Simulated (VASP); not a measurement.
# W4S in VASP: relaxation of the atoms with PBE

Aim: the relaxation of the atoms of W4S with PBE.

Program: VASP 6.6.1. These are calculated values, not measurements. Logs are shortened: lines on timing, memory, paths and dates and some standing lists are left out, and cuts for length are marked.

## Step 1: The cell of the first run

The cell holds a slab with vacuum, 5 atoms: a = 3.184 Å, b = 3.184 Å, c = 20.143 Å, α = 90.00°, β = 90.00°, γ = 90.00°.

## Step 2: Relaxation of the atoms, PBE

File INCAR:

```
  PREC = Accurate
  ENCUT = 520
  EDIFF = 1E-7
  ISMEAR = 0
  SIGMA = 0.1
  LREAL = False
  LASPH = True
  NELM = 60
  ALGO = Fast
  ISIF = 2
  LWAVE = False
  LCHARG = False
  LDIPOL = True
  IDIPOL = 3
  DIPOL = 0.5 0.5 0.355
  GGA = PE
  IBRION = 2
  NSW = 36
  EDIFFG = -0.025
```

File KPOINTS:

```
regular mesh
0
Gamma
  8 8 1
```

File POSCAR:

```
W4S
1.0
    3.1836991688      0.0000000000      0.0000000000
    0.0000000000      3.1836991688      0.0000000000
    0.0000000000      0.0000000000     20.1425775749
W S
4 1
Selective dynamics
Direct
    0.5000000000      0.5000000000      0.1985843165  F F F
    0.0000000000      0.0000000000      0.2776134069  F F F
    0.5000000000      0.5000000000      0.3599451800  F F F
    0.0000000000      0.0000000000      0.4290700901  F F F
    0.3750000000      0.3750000000      0.5075108951  F F T
```

Potentials or basis: VASP PAW PBE potentials, release 64 (W_sv, S).

On the command line:

```bash
cat potpaw_PBE.64/W_sv/POTCAR potpaw_PBE.64/S/POTCAR > POTCAR
mpirun -np 1 vasp_std > vasp.out
```

OUTCAR:

```text
PREC = Accurate
   ENCUT = 520
   EDIFF = 1E-7
   ISMEAR = 0
   LREAL = False
   LASPH = True
   NELM = 60
   ISIF = 2
   GGA = PE
   IBRION = 2
   NSW = 36
   EDIFFG = -0.025

 ion  position               nearest neighbor table
   1  0.500  0.500  0.199-   2 2.76   2 2.76   2 2.76   2 2.76   3 3.25
   2  0.000  0.000  0.278-   1 2.76   1 2.76   1 2.76   1 2.76   3 2.80   3 2.80   3 2.80   3 2.80
                             4 3.05
   3  0.500  0.500  0.360-   4 2.65   4 2.65   4 2.65   4 2.65   2 2.80   2 2.80   2 2.80   2 2.80
                             5 3.03   1 3.25
   4  0.000  0.000  0.429-   5 2.31   3 2.65   3 2.65   3 2.65   3 2.65   5 2.81   5 2.81   2 3.05

   5  0.375  0.375  0.508-   4 2.31   4 2.81   4 2.81   3 3.03

  LATTYP: Found a simple tetragonal cell.
 ALAT       =     3.1836991688
 C/A-ratio  =     6.3267841925

  Lattice vectors:

 A1 = (   3.1836991688,   0.0000000000,   0.0000000000)
 A2 = (   0.0000000000,   3.1836991688,   0.0000000000)
 A3 = (   0.0000000000,   0.0000000000,  20.1425775749)

Analysis of symmetry for initial positions (statically):
=====================================================================
 Subroutine PRICEL returns:
 Original cell was already a primitive cell.

 Routine SETGRP: Setting up the symmetry group for a
 simple tetragonal supercell.

 Subroutine GETGRP returns: Found  2 space group operations
 (whereof  2 operations were pure point group operations)
 out of a pool of 16 trial point group operations.

The static configuration has the point symmetry C_1h.

Analysis of symmetry for dynamics (positions and initial velocities):
=====================================================================
 Subroutine PRICEL returns:
 Original cell was already a primitive cell.

 Routine SETGRP: Setting up the symmetry group for a
 simple tetragonal supercell.

 Subroutine GETGRP returns: Found  2 space group operations
 (whereof  2 operations were pure point group operations)
 out of a pool of 16 trial point group operations.

The dynamic configuration has the point symmetry C_1h.

Analysis of constrained symmetry for selective dynamics:
=====================================================================
 Subroutine PRICEL returns:
 Original cell was already a primitive cell.

 Routine SETGRP: Setting up the symmetry group for a
 simple tetragonal supercell.

 Subroutine GETGRP returns: Found  2 space group operations
 (whereof  2 operations were pure point group operations)
 out of a pool of 16 trial point group operations.

The constrained configuration has the point symmetry C_1h.

 Subroutine INISYM returns: Found  2 space group operations
 (whereof  2 operations are pure point group operations),
 and found     1 'primitive' translations

----------------------------------------------------------------------------------------

                                     Primitive cell

  volume of cell :     204.1640

  direct lattice vectors                    reciprocal lattice vectors
     3.183699169  0.000000000  0.000000000     0.314100029  0.000000000  0.000000000
     0.000000000  3.183699169  0.000000000     0.000000000  0.314100029  0.000000000
     0.000000000  0.000000000 20.142577575     0.000000000  0.000000000  0.049646079

  length of vectors
     3.183699169  3.183699169 20.142577575     0.314100029  0.314100029  0.049646079

  position of ions in fractional coordinates (direct lattice)
     0.500000000  0.500000000  0.198584317
     0.000000000  0.000000000  0.277613407
     0.500000000  0.500000000  0.359945180
     0.000000000  0.000000000  0.429070090
     0.375000000  0.375000000  0.507510895

  ion indices of the primitive-cell ions
   primitive index   ion index
                 1           1
                 2           2
                 3           3
                 4           4
                 5           5

----------------------------------------------------------------------------------------

 KPOINTS: regular mesh

Automatic generation of k-mesh.
 Grid dimensions read from file:
 generate k-points for:    8    8    1

 Generating k-lattice:

  Cartesian coordinates                     Fractional coordinates (reciprocal lattice)
     0.039262504  0.000000000  0.000000000     0.125000000  0.000000000  0.000000000
     0.000000000  0.039262504  0.000000000     0.000000000  0.125000000  0.000000000
     0.000000000  0.000000000  0.049646079     0.000000000  0.000000000  1.000000000

  Length of vectors
     0.039262504  0.039262504  0.049646079

  Shift w.r.t. Gamma in fractional coordinates (k-lattice)
     0.000000000  0.000000000  0.000000000

 Subroutine IBZKPT returns following result:
 ===========================================

 Found     21 irreducible k-points:

 Following reciprocal coordinates:
            Coordinates               Weight
  0.000000  0.000000  0.000000      1.000000
  0.125000  0.000000  0.000000      4.000000
  0.250000  0.000000  0.000000      4.000000
  0.375000  0.000000  0.000000      4.000000
  0.500000  0.000000  0.000000      2.000000
  0.125000  0.125000  0.000000      2.000000
[... 13 lines left out ...]
  0.500000  0.375000  0.000000      4.000000
  0.500000  0.500000  0.000000      1.000000
   k-points           NKPTS =     21   k-points in BZ     NKDIM =     21   number of bands    NBANDS=     37
   number of dos      NEDOS =    301   number of ions     NIONS =      5
   total plane-waves  NPLWV =  86400
   dimension x,y,z NGX =    24 NGY =   24 NGZ =  150
   dimension x,y,z NGXF=    48 NGYF=   48 NGZF=  300
   ions per type =               4   1
   NGX,Y,Z   is equivalent  to a cutoff of  12.53, 12.53, 12.38 a.u.
   NGXF,Y,Z  is equivalent  to a cutoff of  25.06, 25.06, 24.76 a.u.
 SYSTEM =  unknown system
   PREC   = accura    normal or accurate (medium, high low for compatibility)
   ISTART =      0    job   : 0-new  1-cont  2-samecut
   ICHARG =      2    charge: 1-file 2-atom 10-const
   ISPIN  =      1    spin polarized calculation?
   LNONCOLLINEAR =      F non collinear calculations
   LSORBIT =      F    spin-orbit coupling
   LASPH  =      T    aspherical Exc in radial PAW
   ENCUT  =  520.0 eV  38.22 Ry    6.18 a.u.   5.92  5.92 37.45*2*pi/ulx,y,z
   NELM   =     60;   NELMIN=  2; NELMDL= -5     # of ELM steps
   EDIFF  = 0.1E-06   stopping-criterion for ELM
   LREAL  =      F    real-space projection
   EDIFFG = -.3E-01   stopping-criterion for IOM
   NSW    =     36    number of steps for IOM
   IBRION =      2    ionic relax: 0-MD 1-quasi-New 2-CG
   NFREE  =      1    steps in history (QN), initial steepest desc. (CG)
   ISIF   =      2    stress and relaxation
   ISYM   =      2    0-nonsym 1-usesym 2-fastsym
   POTIM  = 0.5000    time-step for ionic-motion
   TEBEG  =    0.0;   TEEND  =   0.0 temperature during run
   PSTRESS=    0.0 pullay stress
   NELECT =      62.0000    total number of electrons
   NUPDOWN=      -1.0000    fix difference up-down
   EMIN   =  10.00;   EMAX   =-10.00  energy-range for DOS
   EFERMI =   0.00;   METHOD = LEGACY
   ISMEAR =     0;   SIGMA  =   0.10  broadening in eV -4-tet -1-fermi 0-gaus
   EFERMI_NEDOS =   21; number of points for ismear=-14 and -15
   IALGO  =     68    algorithm
   IMIX   =      4    mixing-type and parameters
     AMIX     =   0.40;   BMIX     =  1.00
     AMIX_MAG =   1.60;   BMIX_MAG =  1.00
  volume/ion in A,a.u.               =      40.83       275.55
  Fermi-wavevector in a.u.,A,eV,Ry     =   1.100388  2.079431 16.474654  1.210853
  Thomas-Fermi vector in A             =   2.236798
   LORBIT       =      0    0 simple, 1 ext, 2 COOP (PROOUT), +10 PAW based schemes
   GGA     = PE    functional components
   LHFCALC =     F    Hartree Fock is set to
   AEXX    =    0.0000 exact exchange contribution
   IVDW    =     0    specifies the selected vdW correction
   LEPSILON=     F    determine dielectric tensor
   LRPA    =     F    only Hartree local field effects (RPA)
 conjugate gradient relaxation of ions
 non-spin polarized calculation
 RMM-DIIS sequential band-by-band and
 Gauss-broadening in eV      SIGMA  =   0.10
  energy-cutoff  :      520.00
  volume of cell :      204.16
 maximum number of plane-waves:      5576
   NGX = 11   NGY = 11   NGZ = 75

 dipolmoment           0.000000      0.000000     -0.029198 electrons x Angstroem

--------------------------------------- Ionic step        1  -------------------------------------------

 number of electron      61.9999993 magnetization

 Free energy of the ion-electron system (eV)
  ---------------------------------------------------
  ext. energy  EPLUGINS =         0.00000000
  ---------------------------------------------------
  free energy    TOTEN  =       -52.57856045 eV

  energy without entropy =      -52.55230539  energy(sigma->0) =      -52.56543292

------------------------ aborting loop because EDIFF is reached ----------------------------------------

  FORCE on cell =-STRESS in cart. coord.  units (eV):
  Direction    XX          YY          ZZ          XY          YZ          ZX
  --------------------------------------------------------------------------------------
  -------------------------------------------------------------------------------------
  Total       -3.0738125     -3.0738125     -2.3056482      2.3935823      1.2497794      1.2497786
  in kB      -24.1217528    -24.1217528    -18.0935815     18.7836442      9.8076476      9.8076412
  external PRESSURE =     -22.1123624 kB  Pullay stress =       0.0000000 kB
[... 63 lines left out ...]
  energy  without entropy=      -52.5653104866  energy(sigma->0) =      -52.57808677

--------------------------------------- Ionic step        3  -------------------------------------------

 number of electron      61.9999993 magnetization

 dipolmoment           0.000000      0.000000      0.045685 electrons x Angstroem

 Free energy of the ion-electron system (eV)
  ---------------------------------------------------
  ext. energy  EPLUGINS =         0.00000000
  ---------------------------------------------------
  free energy    TOTEN  =       -52.59673102 eV

  energy without entropy =      -52.57191193  energy(sigma->0) =      -52.58432148

 E-fermi :   1.4260     XC(G=0):  -6.1018

 val. band max:        1.4081306677   @ k =  -0.2500   0.3750   0.0000
 cond. band min:       1.4273628300   @ k =   0.3750   0.2500   0.0000
 fundamental gap:      0.0192321623
 Fermi energy:         1.4260053608

 k-point     1 :       0.0000    0.0000    0.0000
  band No.  band energies     occupation
      1     -72.7082      2.00000
      2     -72.5513      2.00000
      3     -72.4914      2.00000
      4     -72.4208      2.00000
      5     -37.2145      2.00000
      6     -37.1305      2.00000
[... 829 lines left out ...]
     36       4.1509      0.00000
     37       4.3740      0.00000

------------------------ aborting loop because EDIFF is reached ----------------------------------------

 vacuum level on the upper side and lower side of the slab       (xc-potential included)         0.280        -0.544

  FORCE on cell =-STRESS in cart. coord.  units (eV):
  Direction    XX          YY          ZZ          XY          YZ          ZX
  --------------------------------------------------------------------------------------
  -------------------------------------------------------------------------------------
  Total       -2.4389984     -2.4389984     -1.4024312      2.7306252      1.7018397      1.7018390
  in kB      -19.1400474    -19.1400474    -11.0055831     21.4285895     13.3551924     13.3551868
  external PRESSURE =     -16.4285593 kB  Pullay stress =       0.0000000 kB

 VOLUME and BASIS-vectors are now :
 -----------------------------------------------------------------------------
  energy-cutoff  :      520.00
  volume of cell :      204.16
      direct lattice vectors                 reciprocal lattice vectors
     3.183699169  0.000000000  0.000000000     0.314100029  0.000000000  0.000000000
     0.000000000  3.183699169  0.000000000     0.000000000  0.314100029  0.000000000
     0.000000000  0.000000000 20.142577575     0.000000000  0.000000000  0.049646079
[... 11 lines left out ...]
  FREE ENERGIE OF THE ION-ELECTRON SYSTEM (eV)
  ---------------------------------------------------
  free  energy   TOTEN  =       -52.5967310240 eV

  energy  without entropy=      -52.5719119329  energy(sigma->0) =      -52.58432148

 reached required accuracy - stopping structural energy minimisation

 vacuum level on the upper side and lower side of the slab         6.226         5.379
```

Wall time 14 min (1 thread of Oxide Virtual Turin-like, shared host); peak memory 0.33 GiB.

Results:

- Free energy: -52.5967 eV
- Energy gained by relaxing: 3.6 meV/atom
- Ionic steps: 3
- Band gap on the k mesh: zero (bands 31 and 32 overlap by 1.62 eV)

The path:
| step | energy change (eV) | largest force on free atoms (eV/Å) | pressure (GPa) |
| --- | --- | --- | --- |
| 1 | 0.0000 | 0.5671 | -2.21 |
| 2 | -0.0123 | 0.3288 | -1.97 |
| 3 | -0.0182 | 0.0076 | -1.64 |

Final structure:
```
W S
1.0
     3.18370    0.00000    0.00000
     0.00000    3.18370    0.00000
     0.00000    0.00000   20.14258
W S
4 1
Direct
  0.50000 0.50000 0.19858
  0.00000 0.00000 0.27761
  0.50000 0.50000 0.35995
  0.00000 0.00000 0.42907
  0.37500 0.37500 0.50444
```

Caveat: spin-orbit coupling is left out, which moves the levels of the heavy elements.
